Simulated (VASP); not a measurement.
Wanted: the native input for a VASP 6.6.1 run.

```
Task                   : single point
Functional             : BLYP
Potentials or basis    : VASP PAW PBE potentials, release 64 (I)
Cutoff                 : 520 eV
k mesh                 : 7 × 7 × 3
Occupations            : fermi-dirac, width 0.05 eV
Spin                   : no spin polarisation
Dipole correction      : no
Further INCAR settings : ALGO = Normal; EDIFF = 1e-06; NBANDS = 22
```

The structure of I lies in POSCAR:

```
I
1.0
    6.4034506276     -2.4926977204      0.0000000000
    6.4034506276      2.4926977204      0.0000000000
    0.0000000000      0.0000000000     10.0014649596
I
4
Direct
    0.6480902200      0.3519097800      0.3788976530
    0.1480902200      0.8519097800      0.1211023470
    0.3519097800      0.6480902200      0.6211023470
    0.8519097800      0.1480902200      0.8788976530
```

The input as run:

INCAR

```
PREC = Accurate
ENCUT = 520
EDIFF = 1E-6
ISMEAR = -1
SIGMA = 0.05
LREAL = False
LASPH = True
NELM = 80
ALGO = Normal
ISIF = 2
LWAVE = False
LCHARG = True
GGA = B5
ALDAX = 1.0
AGGAX = 1.0
AGGAC = 1.0
ALDAC = 0.0
LELF = True
LVHAR = True
NBANDS = 22
```

KPOINTS

```
Automatic mesh
0
Gamma
  7 7 3
```

Potentials or basis: VASP PAW PBE potentials, release 64 (I).

Launch:

```console
$ cat potpaw_PBE.64/I/POTCAR > POTCAR
$ mpirun -np 1 vasp_std > vasp.out
```

It gave:

* Pressure: 0.0 GPa
* Largest force: 0.009 eV/Å
* Band gap on the k mesh: 1.06 eV

Caveat: this functional lacks dispersion, which holds the molecules together, so the pressure and a relaxed volume are unreliable; the PAW data sets were made with another functional, which shifts forces and pressure a little; spin-orbit coupling is left out, which moves the levels of the heavy elements.

It took 2.7 min on 1 thread of Intel(R) Xeon(R) 6975P-C (Granite Rapids), on a shared host, peak memory 0.58 GiB.
